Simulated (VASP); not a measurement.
Input of a VASP 6.6.1 run:

POSCAR

```
Zr5O8
1.0
    3.5987747016      0.0000000000      0.0000000000
    0.0000000000      3.5987747016      0.0000000000
    0.0000000000      0.0000000000     25.1788719818
Zr O
5 8
Direct
    0.5000000000      0.5000000000      0.2978687848
    0.0000000000      0.0000000000      0.3989343924
    0.5000000000      0.5000000000      0.5000000000
    0.0000000000      0.0000000000      0.6010656076
    0.5000000000      0.5000000000      0.7021312152
    0.0000000000      0.5000000000      0.3484015886
    0.5000000000      0.0000000000      0.3484015886
    0.5000000000      0.0000000000      0.4494671962
    0.0000000000      0.5000000000      0.4494671962
    0.0000000000      0.5000000000      0.5505328038
    0.5000000000      0.0000000000      0.5505328038
    0.5000000000      0.0000000000      0.6515984114
    0.0000000000      0.5000000000      0.6515984114
```

The input INCAR.step1:

```
PREC = Accurate ; ENCUT = 520
ISMEAR = 0 ; SIGMA = 0.05
LREAL = False ; LASPH = True
NELM = 100 ; LDIPOL = True
IDIPOL = 3 ; DIPOL = 0.5 0.5 0.500
NBANDS = 66 ; GGA = PE
ALGO = Normal ; EDIFF = 1E-4
LWAVE = True ; LCHARG = False
```

Contents of INCAR.step2:

```
PREC = Accurate ; ENCUT = 520
EDIFF = 1E-7 ; ISMEAR = 0
SIGMA = 0.05 ; LREAL = False
LASPH = True ; NELM = 100
ALGO = Normal ; ISIF = 2
LWAVE = False ; LCHARG = True
LDIPOL = True ; IDIPOL = 3
DIPOL = 0.5 0.5 0.500 ; METAGGA = R2SCAN
LMIXTAU = True ; LELF = True
LVHAR = True ; LVACPOTAV = True
NBANDS = 66 ; ISTART = 1
```

File KPOINTS:

```
Automatic mesh
0
Gamma
  7 7 1
```

Potentials or basis: VASP PAW PBE potentials, release 64 (Zr_sv, O).

Command:

```bash
$ cat potpaw_PBE.64/Zr_sv/POTCAR potpaw_PBE.64/O/POTCAR > POTCAR
$ cp INCAR.step1 INCAR
$ mpirun -np 1 vasp_std > vasp.out
$ cp INCAR.step2 INCAR
$ mpirun -np 1 vasp_std > vasp.out
```

Estimate the band gap on the k mesh.

0.61 eV (least direct gap 0.73 eV).

Predict the largest force.

1.987 eV/Å.

Forces on the atoms (eV/Å):
```
Zr   0.000  0.000  1.987
Zr   0.000  0.000 -0.253
Zr   0.000  0.000  0.000
Zr   0.000  0.000  0.253
Zr   0.000  0.000 -1.987
O    0.000  0.000 -0.841
O    0.000  0.000 -0.841
O    0.000  0.000 -0.042
O    0.000  0.000 -0.042
O    0.000  0.000  0.042
O    0.000  0.000  0.042
O    0.000  0.000  0.841
O    0.000  0.000  0.841
```

Caveat: the PAW data sets were made with another functional, which shifts forces and pressure a little.

Cost: the r2SCAN single point behind this (13 atoms in its input) took 23 min (wall time) on one MPI rank of Intel Xeon Platinum 8488C (Sapphire Rapids). The host was shared, so the time is rough.
